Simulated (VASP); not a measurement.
Write the native input for VASP 6.6.1 that does the following.

| Item | Value |
| --- | --- |
| Task | single point |
| Functional | LDA |
| Potentials or basis | VASP PAW LDA potentials, release 64 (Cs_sv) |
| Cutoff | 500 eV |
| k mesh | 12 × 12 × 12 |
| Occupations | gaussian, width 0.1 eV |
| Spin | no spin polarisation |
| Dipole correction | no |
| Further INCAR settings | ALGO = Normal; EDIFF = 1e-06; NBANDS = 10 |

The structure of Cs lies in POSCAR:

```
Cs
1.0
    0.0000000000      3.1189281069      3.1189281069
    3.1189281069      0.0000000000      3.1189281069
    3.1189281069      3.1189281069      0.0000000000
Cs
1
Direct
    0.0000000000      0.0000000000      0.0000000000
```

This isn't the form of Cs at room conditions, which is bcc.

One way to write it, as run:

INCAR

```
ALGO = Normal
EDIFF = 1E-6
ENCUT = 500
GGA_COMPAT = F
ISIF = 2
ISMEAR = 0
LASPH = T
LCHARG = F
LREAL = F
LWAVE = F
NBANDS = 10
NELM = 120
PREC = Accurate
SIGMA = 0.1
```

KPOINTS

```
k-points
0
Gamma
  12 12 12
```

Potentials or basis: VASP PAW LDA potentials, release 64 (Cs_sv).

Launch:

```sh
$ cat potpaw_LDA.64/Cs_sv/POTCAR > POTCAR
$ mpirun -np 1 vasp_std > vasp.out
```

It gave:

```
Pressure               : 2.0 GPa
Band gap on the k mesh : zero (an odd number of electrons rules out a gap without spin polarisation)
```

Caveat: spin-orbit coupling is left out, which moves the levels of the heavy elements.

Wall time 9.6 s on 1 thread of Intel(R) Xeon(R) Processor (Emerald Rapids) (shared host), peak memory 0.17 GiB.
